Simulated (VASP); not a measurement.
NbP:

```
Nb P
1.0
    -1.66918    1.66918    5.73202
     1.66918   -1.66918    5.73202
     1.66918    1.66918   -5.73202
Nb P
2 2
Direct
  0.74982 0.74982 0.00000
  0.49982 0.99982 0.50000
  0.33281 0.33281 0.00000
  0.08281 0.58281 0.50000
```

Base run:

- Program: VASP 6.6.1
- Functional: r2SCAN
- Potentials or basis: VASP PAW PBE potentials, release 64 (Nb_sv, P)
- Cutoff: 520 eV
- k mesh: 8 × 8 × 8
- Occupations: fermi-dirac, width 0.02 eV
- Spin: no spin polarisation

Its results: band gap on the k mesh zero (bands 18 and 19 overlap by 0.04 eV); pressure -0.4 GPa; largest force 0.007 eV/Å.

**Question.** The run is repeated on the same cell with these changes: functional from r2SCAN to PBE; k mesh from 8 × 8 × 8 to 10 × 10 × 10. What comes out?

**Answer.** Band gap on the k mesh zero (bands 18 and 19 overlap by 0.16 eV); pressure 0.1 GPa; largest force 0.016 eV/Å.

Several settings changed at once.

Caveats: the PAW data sets were made with another functional, which shifts forces and pressure a little (at least some runs).

Wall time of the runs with 4 atoms in the input: PBE single point, 3 min; r2SCAN single point, 7.9 min. They ran on one MPI rank of Intel Xeon 6975P-C (Granite Rapids). Launch command: `mpirun -np 1 vasp_std > vasp.out`. This isn't a like-for-like benchmark. The hosts were shared, so the times are rough.
